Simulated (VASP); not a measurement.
Al3GaN4: single point with PBE

Al3GaN4:

```
CELL_PARAMETERS angstrom
2.91556 -4.12265 0.00000
2.91556 4.12265 0.00000
0.00000 0.00000 2.91535
ATOMIC_POSITIONS crystal
Al 0.00000 0.00000 0.00000
Al 0.00000 0.50000 0.50000
Al 0.50000 0.00000 0.50000
Ga 0.50000 0.50000 0.00000
N 0.75365 0.24635 0.00000
N 0.24635 0.75365 0.00000
N 0.75749 0.75749 0.50000
N 0.24251 0.24251 0.50000
```

* Program: VASP 6.6.1
* Task: single point
* Functional: PBE
* Potentials or basis: VASP PAW PBE potentials, release 64 (Al, Ga_d, N)
* Cutoff: 520 eV
* k mesh: 4 × 4 × 6
* Occupations: gaussian, width 0.1 eV
* Spin: no spin polarisation

| Quantity | Value |
| --- | --- |
| Pressure | 0.0 GPa |
| Largest force | 0.038 eV/Å |
| Band gap on the k mesh | 2.52 eV (least direct gap 2.95 eV) |

Forces in eV/Å, atoms in the order of the input:
```
Al   0.000  0.000  0.000
Al   0.000  0.000  0.000
Al   0.000  0.000  0.000
Ga   0.000  0.000  0.000
N    0.000 -0.029  0.000
N    0.000  0.029  0.000
N    0.038  0.000  0.000
N   -0.038  0.000  0.000
```

Levels at points of the mesh, in eV from the valence-band top:
```
           k point  band 17  band 18  band 19  band 20  band 21  band 22  band 23  band 24  band 25  band 26
(0.00, 0.00, 0.00)    -0.52    -0.46    -0.04    -0.04    -0.04     3.06     4.67     5.65     5.68     6.00
(0.50, 0.00, 0.00)    -1.77    -0.61    -0.61    -0.20    -0.16     5.23     6.12     6.23     6.46     8.96
(0.50, 0.50, 0.00)    -1.62    -1.46    -1.42    -1.03    -0.57     5.71     7.02     7.49     7.72     7.92
(0.00, 0.00, 0.50)    -3.91    -3.76    -3.61    -1.05    -0.48     5.94     7.49     7.53     7.97     9.72
(0.50, 0.00, 0.50)    -3.24    -1.97    -1.87    -1.84    -1.58     4.58     6.09     6.10     6.55     8.77
(0.50, 0.50, 0.50)    -2.65    -0.95    -0.93    -0.43    -0.43     2.52     4.07     5.58     5.70     6.04
```

It took 22 s on 1 thread of Intel(R) Xeon(R) 6975P-C (Granite Rapids), with other jobs on the host, peak memory 0.21 GiB.

A k mesh can miss the band edges.
